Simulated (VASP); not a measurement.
# B19N17 (a cell with a defect) in VASP: relaxation of the atoms with PBE

Aim: the relaxation of the atoms of B19N17 (a cell with a defect) with PBE.

Program: VASP 6.6.1. These are calculated values, not measurements. Logs are shortened: lines on timing, memory, paths and dates and some standing lists are left out, and cuts for length are marked.

### Step 1. The cell of the first run

The cell holds a defect, 36 atoms: a = 7.465 Å, b = 7.465 Å, c = 6.495 Å, α = 90.00°, β = 90.00°, γ = 120.00°.

### Step 2. Relaxation of the atoms, PBE, collinear spin

INCAR reads:

```
SYSTEM = B19N17
PREC     = Accurate       ! precision mode
ENCUT    = 520            ! plane-wave cutoff, eV
EDIFF    = 1E-7           ! SCF threshold, eV
ISMEAR   = 0              ! smearing method
SIGMA    = 0.01           ! smearing width, eV
LREAL    = Auto         
LASPH    = .True.         ! aspherical terms in the spheres
NELM     = 200            ! most SCF steps
ALGO     = Normal         ! electronic algorithm
ISIF     = 2              ! what is computed and relaxed
LWAVE    = .False.        ! write WAVECAR
LCHARG   = .False.        ! write CHGCAR
ISPIN    = 2              ! spin polarisation
MAGMOM   = 0 0 0.01 0 0 0 0 0 0.07 0 0.17 0 0 0 0 0.04 0 0 0 0 0.01 0 0.04 0 0.01 0.01 0.01 0.01 0 0.02 0 0 0.01 0.03 0 0.02 ! initial moments
LORBIT   = 11             ! projections on sites
NUPDOWN  = 1.0            ! fixed moment
GGA      = PE             ! functional
IBRION   = 2              ! ionic algorithm
NSW      = 100            ! ionic steps
EDIFFG   = -0.03          ! ionic threshold
NELECT   = 141.0        
GGA_COMPAT= .False.      
NELMIN   = 4
```

KPOINTS reads:

```
Automatic mesh
0
Gamma
  1 1 1
  0.25 0.25 0.25
```

POSCAR reads:

```
B19N17
1.0
    7.4650312800      0.0000000000      0.0000000000
   -3.7325156400      6.4649067300      0.0000000000
    0.0000000000      0.0000000000      6.4954828800
B N
19 17
Direct
    0.1111111100      0.2222222200      0.2500000000
    0.2222222200      0.1111111100      0.7500000000
    0.1111111100      0.5555555600      0.2500000000
    0.2222222200      0.4444444400      0.7500000000
    0.1111111100      0.8888888900      0.2500000000
    0.2222222200      0.7777777800      0.7500000000
    0.4444444400      0.2222222200      0.2500000000
    0.5555555600      0.1111111100      0.7500000000
    0.4444444400      0.5555555600      0.2500000000
    0.5555555600      0.4444444400      0.7500000000
    0.5555555600      0.4444444400      0.2500000000
    0.4444444400      0.8888888900      0.2500000000
    0.5555555600      0.7777777800      0.7500000000
    0.7777777800      0.2222222200      0.2500000000
    0.8888888900      0.1111111100      0.7500000000
    0.7777777800      0.5555555600      0.2500000000
    0.8888888900      0.4444444400      0.7500000000
    0.7777777800      0.8888888900      0.2500000000
    0.8888888900      0.7777777800      0.7500000000
    0.1111111100      0.2222222200      0.7500000000
    0.2222222200      0.1111111100      0.2500000000
    0.1111111100      0.5555555600      0.7500000000
    0.2222222200      0.4444444400      0.2500000000
    0.1111111100      0.8888888900      0.7500000000
    0.2222222200      0.7777777800      0.2500000000
    0.4444444400      0.2222222200      0.7500000000
    0.5555555600      0.1111111100      0.2500000000
    0.4444444400      0.5555555600      0.7500000000
    0.4444444400      0.8888888900      0.7500000000
    0.5555555600      0.7777777800      0.2500000000
    0.7777777800      0.2222222200      0.7500000000
    0.8888888900      0.1111111100      0.2500000000
    0.7777777800      0.5555555600      0.7500000000
    0.8888888900      0.4444444400      0.2500000000
    0.7777777800      0.8888888900      0.7500000000
    0.8888888900      0.7777777800      0.2500000000
```

Potentials or basis: VASP PAW PBE potentials, release 64 (B, N).

Started as:

```sh
cat potpaw_PBE.64/B/POTCAR potpaw_PBE.64/N/POTCAR > POTCAR
mpirun -np 1 vasp_std > vasp.out
```

OUTCAR:

```text
SYSTEM = B19N17
   PREC = Accurate
   ENCUT = 520
   EDIFF = 1E-7
   ISMEAR = 0
   LREAL = Auto
   LASPH = .True.
   NELM = 200
   ISIF = 2
   ISPIN = 2
   LORBIT = 11
   NUPDOWN = 1.0
   GGA = PE
   IBRION = 2
   NSW = 100
   EDIFFG = -0.03
   NELECT = 141.0
   NELMIN = 4

 ion  position               nearest neighbor table
   1  0.111  0.222  0.250-  21 1.44  32 1.44  23 1.44
   2  0.222  0.111  0.750-  20 1.44  26 1.44  24 1.44
   3  0.111  0.556  0.250-  34 1.44  25 1.44  23 1.44
   4  0.222  0.444  0.750-  28 1.44  20 1.44  22 1.44
   5  0.111  0.889  0.250-  25 1.44  36 1.44  21 1.44
   6  0.222  0.778  0.750-  24 1.44  29 1.44  22 1.44
[... 28 lines left out ...]
  35  0.778  0.889  0.750-  19 1.44  13 1.44  15 1.44
  36  0.889  0.778  0.250-  18 1.44   5 1.44  16 1.44

  LATTYP: Found a hexagonal cell.
 ALAT       =     7.4650312800
 C/A-ratio  =     0.8701213212

  Lattice vectors:

 A1 = (   7.4650312800,   0.0000000000,   0.0000000000)
 A2 = (  -3.7325156400,   6.4649067300,   0.0000000000)
 A3 = (   0.0000000000,   0.0000000000,   6.4954828800)

Analysis of symmetry for initial positions (statically):
=====================================================================
 Subroutine PRICEL returns:
 Original cell was already a primitive cell.

 Routine SETGRP: Setting up the symmetry group for a
 hexagonal supercell.

 Subroutine GETGRP returns: Found 12 space group operations
 (whereof  2 operations were pure point group operations)
 out of a pool of 24 trial point group operations.

The static configuration has the point symmetry C_1h.
 The point group associated with its full space group is D_3h.

Analysis of symmetry for dynamics (positions and initial velocities):
=====================================================================
 Subroutine PRICEL returns:
 Original cell was already a primitive cell.

 Routine SETGRP: Setting up the symmetry group for a
 hexagonal supercell.

 Subroutine GETGRP returns: Found 12 space group operations
 (whereof  2 operations were pure point group operations)
 out of a pool of 24 trial point group operations.

The dynamic configuration has the point symmetry C_1h.
 The point group associated with its full space group is D_3h.

Analysis of structural, dynamic, and magnetic symmetry:
=====================================================================
 Subroutine PRICEL returns:
 Original cell was already a primitive cell.

 Routine SETGRP: Setting up the symmetry group for a
 hexagonal supercell.

 Subroutine GETGRP returns: Found  2 space group operations
 (whereof  1 operations were pure point group operations)
 out of a pool of 24 trial point group operations.

The overall configuration has the point symmetry C_1 .
 The point group associated with its full space group is C_1h.

 Subroutine INISYM returns: Found  2 space group operations
 (whereof  1 operations are pure point group operations),
 and found     1 'primitive' translations

----------------------------------------------------------------------------------------

                                     Primitive cell

  volume of cell :     313.4768

  direct lattice vectors                    reciprocal lattice vectors
     7.465031280  0.000000000  0.000000000     0.133957912  0.077340636  0.000000000
    -3.732515640  6.464906730  0.000000000     0.000000000  0.154681273  0.000000000
     0.000000000  0.000000000  6.495482880     0.000000000  0.000000000  0.153953142

  length of vectors
     7.465031280  7.465031281  6.495482880     0.154681273  0.154681273  0.153953142

  position of ions in fractional coordinates (direct lattice)
     0.111111110  0.222222220  0.250000000
     0.222222220  0.111111110  0.750000000
     0.111111110  0.555555560  0.250000000
     0.222222220  0.444444440  0.750000000
     0.111111110  0.888888890  0.250000000
     0.222222220  0.777777780  0.750000000
[... 28 lines left out ...]
     0.777777780  0.888888890  0.750000000
     0.888888890  0.777777780  0.250000000

  ion indices of the primitive-cell ions
   primitive index   ion index
                 1           1
                 2           2
[... 73 lines left out ...]
   NGXF,Y,Z  is equivalent  to a cutoff of  24.94, 24.94, 24.57 a.u.
 SYSTEM =  B19N17
   PREC   = accura    normal or accurate (medium, high low for compatibility)
   ISTART =      0    job   : 0-new  1-cont  2-samecut
   ICHARG =      2    charge: 1-file 2-atom 10-const
   ISPIN  =      2    spin polarized calculation?
   LNONCOLLINEAR =      F non collinear calculations
   LSORBIT =      F    spin-orbit coupling
   LASPH  =      T    aspherical Exc in radial PAW
   ENCUT  =  520.0 eV  38.22 Ry    6.18 a.u.  13.88 13.88 12.08*2*pi/ulx,y,z
   NELM   =    200;   NELMIN=  4; NELMDL= -5     # of ELM steps
   EDIFF  = 0.1E-06   stopping-criterion for ELM
   LREAL  =      T    real-space projection
   EDIFFG = -.3E-01   stopping-criterion for IOM
   NSW    =    100    number of steps for IOM
   IBRION =      2    ionic relax: 0-MD 1-quasi-New 2-CG
   NFREE  =      1    steps in history (QN), initial steepest desc. (CG)
   ISIF   =      2    stress and relaxation
   ISYM   =      2    0-nonsym 1-usesym 2-fastsym
   POTIM  = 0.5000    time-step for ionic-motion
   TEBEG  =    0.0;   TEEND  =   0.0 temperature during run
   PSTRESS=    0.0 pullay stress
   NELECT =     141.0000    total number of electrons
   NUPDOWN=       1.0000    fix difference up-down
   EMIN   =  10.00;   EMAX   =-10.00  energy-range for DOS
   EFERMI =   0.00;   METHOD = LEGACY
   ISMEAR =     0;   SIGMA  =   0.01  broadening in eV -4-tet -1-fermi 0-gaus
   EFERMI_NEDOS =   21; number of points for ismear=-14 and -15
   IALGO  =     38    algorithm
   IMIX   =      4    mixing-type and parameters
     AMIX     =   0.40;   BMIX     =  1.00
     AMIX_MAG =   1.60;   BMIX_MAG =  1.00
  volume/ion in A,a.u.               =       8.71        58.76
  Fermi-wavevector in a.u.,A,eV,Ry     =   1.254333  2.370345 21.406735  1.573351
  Thomas-Fermi vector in A             =   2.388143
   LORBIT       =     11    0 simple, 1 ext, 2 COOP (PROOUT), +10 PAW based schemes
   GGA     = PE    functional components
   LHFCALC =     F    Hartree Fock is set to
   AEXX    =    0.0000 exact exchange contribution
   IVDW    =     0    specifies the selected vdW correction
   LEPSILON=     F    determine dielectric tensor
   LRPA    =     F    only Hartree local field effects (RPA)
 conjugate gradient relaxation of ions
 spin polarized calculation
 Gauss-broadening in eV      SIGMA  =   0.01
  energy-cutoff  :      520.00
  volume of cell :      313.48
 maximum number of plane-waves:      8452
   NGX = 27   NGY = 27   NGZ = 25

--------------------------------------- Ionic step        1  -------------------------------------------

 number of electron     141.0000000 magnetization       0.9999998

 Free energy of the ion-electron system (eV)
  ---------------------------------------------------
  ext. energy  EPLUGINS =         0.00000000
  ---------------------------------------------------
  free energy    TOTEN  =      -308.42643929 eV

  energy without entropy =     -308.42643929  energy(sigma->0) =     -308.42643929

------------------------ aborting loop because EDIFF is reached ----------------------------------------

  FORCE on cell =-STRESS in cart. coord.  units (eV):
  Direction    XX          YY          ZZ          XY          YZ          ZX
  --------------------------------------------------------------------------------------
  -------------------------------------------------------------------------------------
  Total       36.3194343     36.3187898     -3.7627824     -0.0006350      0.0000000      0.0000000
  in kB      185.6283568    185.6250626    -19.2315525     -0.0032454      0.0000000      0.0000000
  external PRESSURE =     117.3406223 kB  Pullay stress =       0.0000000 kB
[... 547 lines left out ...]
--------------------------------------- Ionic step        9  -------------------------------------------

 number of electron     140.9999998 magnetization       1.0000000

 Free energy of the ion-electron system (eV)
  ---------------------------------------------------
  ext. energy  EPLUGINS =         0.00000000
  ---------------------------------------------------
  free energy    TOTEN  =      -310.08222067 eV

  energy without entropy =     -310.08222067  energy(sigma->0) =     -310.08222067

 E-fermi :   2.3638     XC(G=0): -10.2000

 val. band max:        2.2850884323   @ k =  -0.2500   0.5000   0.2500
 cond. band min:       2.5395821757   @ k =  -0.2500   0.5000   0.2500
 fundamental gap:      0.2544937434
 Fermi energy:         2.3637958573

 spin component 1

 k-point     1 :       0.2500    0.2500    0.2500
  band No.  band energies     occupation
      1     -15.2563      1.00000
      2     -14.8455      1.00000
      3     -14.5745      1.00000
      4     -14.4216      1.00000
      5     -14.0545      1.00000
      6     -14.0335      1.00000
[... 244 lines left out ...]
     81       9.1932      0.00000
     82       9.3664      0.00000
 Fermi energy:         2.3637958573

 spin component 2

 k-point     1 :       0.2500    0.2500    0.2500
  band No.  band energies     occupation
      1     -15.2143      1.00000
      2     -14.8050      1.00000
      3     -14.5682      1.00000
      4     -14.3623      1.00000
      5     -14.0470      1.00000
      6     -14.0299      1.00000
[... 244 lines left out ...]
     81       9.2412      0.00000
     82       9.3804      0.00000
 [bands above 82 left out]

------------------------ aborting loop because EDIFF is reached ----------------------------------------

  FORCE on cell =-STRESS in cart. coord.  units (eV):
  Direction    XX          YY          ZZ          XY          YZ          ZX
  --------------------------------------------------------------------------------------
  -------------------------------------------------------------------------------------
  Total       35.5631601     35.5633580     -3.4586109      0.0011898      0.0000000      0.0000000
  in kB      181.7630449    181.7640561    -17.6769342      0.0060808      0.0000000      0.0000000
  external PRESSURE =     115.2833889 kB  Pullay stress =       0.0000000 kB
[... 51 lines left out ...]
  FREE ENERGIE OF THE ION-ELECTRON SYSTEM (eV)
  ---------------------------------------------------
  free  energy   TOTEN  =      -310.0822206680 eV

  energy  without entropy=     -310.0822206680  energy(sigma->0) =     -310.08222067

 reached required accuracy - stopping structural energy minimisation

 total charge

# of ion       s       p       d       tot
------------------------------------------
    1        0.756   1.426   0.000   2.182
    2        0.756   1.444   0.000   2.200
    3        0.776   1.486   0.000   2.262
    4        0.756   1.444   0.000   2.200
    5        0.776   1.486   0.000   2.262
    6        0.756   1.442   0.000   2.198
[... 28 lines left out ...]
   35        1.232   2.798   0.000   4.030
   36        1.243   2.817   0.000   4.060
--------------------------------------------------
tot         35.667  75.172   0.000 110.839

 magnetization (x)

# of ion       s       p       d       tot
------------------------------------------
    1        0.001   0.001   0.000   0.002
    2       -0.000   0.000   0.000   0.000
    3        0.002   0.021   0.000   0.024
    4       -0.000   0.000   0.000   0.000
    5        0.002   0.021   0.000   0.024
    6       -0.000  -0.000   0.000  -0.000
[... 28 lines left out ...]
   35       -0.000  -0.000   0.000  -0.000
   36        0.002   0.029   0.000   0.031
--------------------------------------------------
tot          0.054   0.824   0.000   0.878
```

It took 36 min on 1 thread of Oxide Virtual Turin-like, shared host; peak memory 0.53 GiB.

What came out:

```
Free energy                                           : -310.0822 eV
Energy gained by relaxing                             : 46.0 meV/atom
Ionic steps                                           : 9
Largest force after relaxing                          : 0.007 eV/Å
Net moment                                            : 1.00 μB per cell
Site moments                                          : B +0.00, +0.02, -0.00, +0.10, +0.31 (each value once); N -0.00, +0.03, +0.00, +0.01 (each value once) μB
Valence electrons inside the program's atomic spheres : B 2.18, 2.20, 2.26, 2.28, 2.11 (each value once); N 4.03, 4.06, 4.04, 4.05 (each value once)
```

Forces in eV/Å, atoms in the order of the input:
```
B    0.001  0.000  0.000
B    0.002  0.002  0.000
B   -0.001 -0.007  0.000
B    0.003  0.001  0.000
B   -0.006  0.003  0.000
B    0.000  0.000  0.000
B    0.000 -0.006  0.000
B   -0.002  0.002  0.000
B   -0.005  0.003  0.000
B    0.000  0.000  0.000
B    0.001  0.000  0.000
B    0.006  0.004  0.000
B    0.001 -0.003  0.000
B   -0.001  0.000  0.000
B    0.000  0.000  0.000
B    0.005  0.003  0.000
B   -0.003  0.001  0.000
B    0.000 -0.001  0.000
B   -0.001 -0.003  0.000
N   -0.002 -0.001  0.000
N   -0.005  0.001  0.000
N    0.000  0.002  0.000
N   -0.002 -0.005  0.000
N    0.002 -0.001  0.000
N    0.000  0.000  0.000
N    0.000 -0.001  0.000
N    0.005  0.001  0.000
N   -0.001  0.001  0.000
N   -0.002 -0.001  0.000
N    0.003  0.004  0.000
N    0.002 -0.001  0.000
N    0.000  0.000  0.000
N    0.001  0.000  0.000
N    0.002 -0.005  0.000
N    0.000  0.002  0.000
N   -0.003  0.004  0.000
```

The path:
```tsv
step	energy change (eV)	largest force (eV/Å)	pressure (GPa)
1	0.0000	7.4084	11.73
2	1.9718	9.4132	15.70
3	-1.4811	1.8195	11.58
4	-1.1746	3.1096	11.73
5	-1.6417	0.5985	11.47
6	-1.6348	0.7562	11.64
7	-1.6555	0.0700	11.53
8	-1.6547	0.1612	11.52
9	-1.6558	0.0072	11.53
```

Final structure:
```
B N
1.0
     7.46503    0.00000    0.00000
    -3.73252    6.46491    0.00000
     0.00000    0.00000    6.49548
B N
19 17
Direct
  0.10958 0.22146 0.25000
  0.22190 0.11076 0.75000
  0.11206 0.55746 0.25000
  0.22190 0.44447 0.75000
  0.11206 0.88794 0.25000
  0.22222 0.77778 0.75000
  0.43245 0.19823 0.25000
  0.55553 0.11076 0.75000
  0.43245 0.56755 0.25000
  0.55556 0.44444 0.75000
  0.55556 0.44444 0.25000
  0.44254 0.88794 0.25000
  0.55553 0.77810 0.75000
  0.77854 0.22146 0.25000
  0.88889 0.11111 0.75000
  0.80177 0.56755 0.25000
  0.88924 0.44447 0.75000
  0.77854 0.89042 0.25000
  0.88924 0.77810 0.75000
  0.11115 0.22225 0.75000
  0.21757 0.10686 0.25000
  0.11112 0.55558 0.75000
  0.21757 0.44405 0.25000
  0.11113 0.88887 0.75000
  0.22222 0.77778 0.25000
  0.44438 0.22210 0.75000
  0.55595 0.10686 0.25000
  0.44438 0.55562 0.75000
  0.44442 0.88888 0.75000
  0.55595 0.78243 0.25000
  0.77776 0.22224 0.75000
  0.88889 0.11111 0.25000
  0.77790 0.55562 0.75000
  0.89314 0.44405 0.25000
  0.77775 0.88885 0.75000
  0.89314 0.78243 0.25000
```

Caveat: the k points lie up to 0.49 Å⁻¹ apart; the cell carries a net charge on a neutralising background, which shifts energy and pressure; the cell is charged against a uniform background, so pressure and absolute levels hang on convention; the total moment is fixed, so each spin has its own Fermi level and the state may be an excited one.
